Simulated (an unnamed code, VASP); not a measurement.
One calculation of Zr2BiN2, two programs

```
CELL_PARAMETERS angstrom
4.52136 0.00000 0.00000
-2.26068 3.91561 0.00000
0.00000 0.00000 5.86787
ATOMIC_POSITIONS crystal
Zr 0.66667 0.33333 0.00000
Zr 0.00000 0.00000 0.00000
Bi 0.00000 0.00000 0.50000
N 0.33333 0.66667 0.11066
N 0.33333 0.66667 0.88934
```

Change from the starting cell: species swapped into the La2Cu2I type (P-6m2, No. 187).

Alike in both runs: functional PBE; k mesh 12 × 12 × 6; occupations gaussian, width 0.1 eV; no spin polarisation.

The unnamed code relaxed the structure, and its values are those at the end. VASP's run is a single point on that final structure, the one shown.

```csv
,VASP,unnamed code
version,VASP 6.6.1,unnamed code
potentials or method,"VASP PAW PBE potentials, release 64 (Zr_sv, Bi_d, N)","scalar-relativistic, plane waves, PAW"
plane-wave cutoff (eV),520,420
valence electrons in the cell,49,49
```

VASP gave:

```
gap on the k mesh at the Fermi level (eV) : none
pressure (GPa)                            : 0.1
rms of the force components (eV/Å)        : 0.072
```

Problem. Which values does the unnamed code return?

Solution. gap on the k mesh at the Fermi level (eV): none; pressure (GPa): 0.0; rms of the force components (eV/Å): 0.001.

A gap of «none» marks a metal or a gap that the smearing closes. The functional is the same, so the differences come from potentials, cutoffs and numerics.

Spin-orbit coupling is off throughout.

Time and hardware:

|  | unnamed code | VASP |
| --- | --- | --- |
| wall time | 83 s | not given |
| run on | 1 thread | 1 core |
| processor | Intel Xeon Platinum 8488C (Sapphire Rapids) | AMD EPYC 9R45 (Zen 5) |
| launch command | `dft run input.yaml --threads 1 --pin off --max-ram 2560MiB --backend cpu --events-out ev --progress --plain --runs-dir out` | `mpirun -np 1 vasp_std > vasp.out` |

Each time is that of a single run on a shared host, so it is rough. The unnamed code's time covers its whole relaxation, of 5 steps. The unnamed code was a development build. These times show the scale of the cost.
